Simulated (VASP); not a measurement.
Crystal: Ge2Sb.

```xyz
3
Lattice="4.8186 0.0000 0.0000 -2.4093 4.1730 0.0000 0.0000 0.0000 3.3031" Properties=species:S:1:pos:R:3 pbc="T T T"
Ge    0.0000    2.7820    1.6516
Ge    2.4093    1.3910    1.6516
Sb    0.0000    0.0000    0.0000
```

The cell was generated, and may not be a known phase.

- Program: VASP 6.6.1
- Task: relaxation of cell and atoms
- Functional: PBE
- Potentials or basis: VASP PAW PBE potentials, release 64 (Ge_d, Sb)
- Cutoff: 500 eV
- k mesh: 6 × 6 × 6
- Occupations: gaussian, width 0.1 eV
- Spin: no spin polarisation

At the start: pressure -0.1 GPa; volume 22.14 Å³/atom.

Task: Where does the relaxation end?

Result: Over 3 steps the energy falls by 3.3 meV/atom and the volume is 22.06 Å³/atom (-0.4 %); space group P6/mmm (No. 191, to 0.1 Å) before and after.

The path:
| step | energy change (eV) | largest force (eV/Å) | pressure (GPa) | volume (Å³) |
| --- | --- | --- | --- | --- |
| 1 | 0.0000 | 0.0000 | -0.11 | 66.42 |
| 2 | -0.0085 | 0.0000 | -0.10 | 66.27 |
| 3 | -0.0100 | 0.0000 | -0.06 | 66.19 |

Final structure:
```
CELL_PARAMETERS angstrom
4.85406 0.00000 0.00000
-2.42703 4.20374 0.00000
0.00000 0.00000 3.24357
ATOMIC_POSITIONS crystal
Ge 0.33333 0.66667 0.50000
Ge 0.66667 0.33333 0.50000
Sb 0.00000 0.00000 0.00000
```

Caveat: the highest band is partly filled, so the run has too few bands; an odd number of electrons without spin polarisation forces a metal; a magnetic or distorted state may lie lower.

Timing: the PBE cell relaxation behind this (3 atoms in its input) took 52 s on one MPI rank of Intel Xeon 8481C. The command was `mpirun -np 1 vasp_std > vasp.out`. The host was shared with other jobs, which can slow a run.
